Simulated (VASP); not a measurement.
Write the native input for VASP 6.6.1 that does the following.

```
Task                   : single point
Functional             : PBE
Potentials or basis    : VASP PAW PBE potentials, release 64 (Ga_d, Sn_d, O)
Cutoff                 : 600 eV
k mesh                 : 4 × 4 × 4
Occupations            : gaussian, width 0.15 eV
Spin                   : no spin polarisation
Dipole correction      : no
Further INCAR settings : ALGO = Normal; EDIFF = 1e-06; NBANDS = 41
```

The structure of Ga2SnO4 lies in POSCAR:

```
Ga2SnO4
1.0
   -2.0866515604      2.0866515604      5.4058548859
    2.0866515604     -2.0866515604      5.4058548859
    2.0866515604      2.0866515604     -5.4058548859
Ga Sn O
2 1 4
Direct
    0.3562676707      0.3562676707      0.0000000000
    0.6437323293      0.6437323293      0.0000000000
    0.0000000000      0.0000000000      0.0000000000
    0.5000000000      0.0000000000      0.5000000000
    0.1868229274      0.1868229274      0.0000000000
    0.8131770726      0.8131770726      0.0000000000
    0.0000000000      0.5000000000      0.5000000000
```

The cell was generated, and may not be a known phase.

One way to write it, as run:

INCAR

```
PREC = Accurate ; ENCUT = 600
EDIFF = 1E-6 ; ISMEAR = 0
SIGMA = 0.15 ; LREAL = F
LASPH = T ; NELM = 120
ALGO = Normal ; ISIF = 2
LWAVE = F ; LCHARG = F
GGA = PE ; NBANDS = 41
GGA_COMPAT = F
```

KPOINTS

```
Automatic mesh
0
Gamma
  4 4 4
```

Potentials or basis: VASP PAW PBE potentials, release 64 (Ga_d, Sn_d, O).

Run with:

```sh
$ cat potpaw_PBE.64/Ga_d/POTCAR potpaw_PBE.64/Sn_d/POTCAR potpaw_PBE.64/O/POTCAR > POTCAR
$ mpirun -np 1 vasp_std > vasp.out
```

It gave:

```json
{
  "Pressure": "0.4 GPa",
  "Largest force": "0.045 eV/Å",
  "Band gap on the k mesh": "zero (bands 32 and 33 overlap by 0.40 eV)"
}
```

Caveat: the k points lie up to 0.40 Å⁻¹ apart; semilocal functionals underestimate gaps, and a narrow one can read as zero; spin-orbit coupling is left out, which moves the levels of the heavy elements.

Wall time 4.6 min on 1 thread of Intel Xeon 8481C (shared host), peak memory 0.37 GiB.
